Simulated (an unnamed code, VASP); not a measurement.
**Two plane-wave programs on SiC**

INCAR

```
SYSTEM = SiC
PREC = Accurate ; ENCUT = 520
EDIFF = 1E-6 ; ISMEAR = 0
SIGMA = 0.04 ; LREAL = .FALSE.
LASPH = .TRUE. ; NELM = 120
ALGO = Normal ; ISIF = 2
LWAVE = .FALSE. ; LCHARG = .FALSE.
LDIPOL = .TRUE. ; IDIPOL = 3
DIPOL = 0.5 0.5 0.383 ; GGA = RE
IVDW = 12 ; NBANDS = 26
GGA_COMPAT = .FALSE. ; NELMDL = -8
```

Contents of KPOINTS:

```
Automatic mesh
0
G
  6 6 1
  0 0 0
```

The input POSCAR:

```
SiC
1.0
    6.1836484607      0.0000000000      0.0000000000
   -3.0918242303      5.3551966550      0.0000000000
    0.0000000000      0.0000000000     19.6000000000
Si C
4 4
Direct
    0.1666666667      0.3333333333      0.3846881655
    0.1701336976      0.8347514628      0.3846561607
    0.6682876163      0.3331342039      0.3822089564
    0.6680687090      0.8312909564      0.3846361881
    0.3349760297      0.1687967942      0.3818797778
    0.3349544818      0.6664546318      0.3842205861
    0.8326082712      0.1641497915      0.3818560648
    0.8372767266      0.6664524810      0.3818455264
```

Input for the unnamed code:

```yaml
crystal:
  lattice:
    - [6.1836484607, 0.0, 0.0]
    - [-3.0918242303, 5.355196655, 0.0]
    - [0.0, 0.0, 19.6]
  atoms:
    - { symbol: Si, position: [0.1666666667, 0.3333333333, 0.3846881655] }
    - { symbol: Si, position: [0.1701336976, 0.8347514628, 0.3846561607] }
    - { symbol: Si, position: [0.6682876163, 0.3331342039, 0.3822089564] }
    - { symbol: Si, position: [0.668068709, 0.8312909564, 0.3846361881] }
    - { symbol: C, position: [0.3349760297, 0.1687967942, 0.3818797778] }
    - { symbol: C, position: [0.3349544818, 0.6664546318, 0.3842205861] }
    - { symbol: C, position: [0.8326082712, 0.1641497915, 0.3818560648] }
    - { symbol: C, position: [0.8372767266, 0.666452481, 0.3818455264] }
basis:
  ecutwfc: 420
kpoints:
  mp_grid: { grid: [6, 6, 1] }
hamiltonian:
  xc: revpbe
  dispersion: d3bj
  pseudopotentials: { kind: paw, paw: { folder: soft_1 } }
scf:
  occupations: { method: gaussian, width: 0.04 }
  n_extra_bands: 8
  max_iter: 160
output:
  forces: true
  eigenvalues: true
  write_density: true
  write_potential: true
  elf: true
  volumetric_format: npy
efield:
  axis: 3
  dipole_correction: true
```

Alike in both runs: task single point; functional revPBE; dispersion D3(BJ); k mesh 6 × 6 × 1; occupations gaussian, width 0.04 eV; no spin polarisation.

```csv
,VASP,unnamed code
version,VASP 6.6.1,unnamed code
potentials or method,"VASP PAW PBE potentials, release 64 (Si, C)","scalar-relativistic, plane waves, PAW"
plane-wave cutoff (eV),520,420
valence electrons in the cell,32,32
```

|  | VASP | unnamed code | unnamed code less VASP |
| --- | --- | --- | --- |
| gap on the k mesh at the Fermi level (eV) | 2.56 | 2.57 | +0.008 |
| least direct gap on the mesh (eV) | 2.57 | 2.58 | +0.006 |
| rms of the force components (eV/Å) | 0.133 | 0.132 | -0.0008 |

VASP's potentials were made for PBE, not for revPBE. Atom by atom the forces differ by 0.001 eV/Å (rms over components). The unnamed code's warnings: xc potential rough in thin density.

Cost of the runs:

- unnamed code: 5.6 s of wall time on 4 threads of an Intel Xeon 6975P-C (Granite Rapids), started by `dft run input.yaml --threads 4 --pin off --max-ram 10240MiB --backend cpu --events-out ev --progress --plain --runs-dir out`.

Each run was timed once on a host shared with other jobs, which can slow it. A time includes anything else that the run computed. The unnamed code was a development build. These times show the scale of the cost.
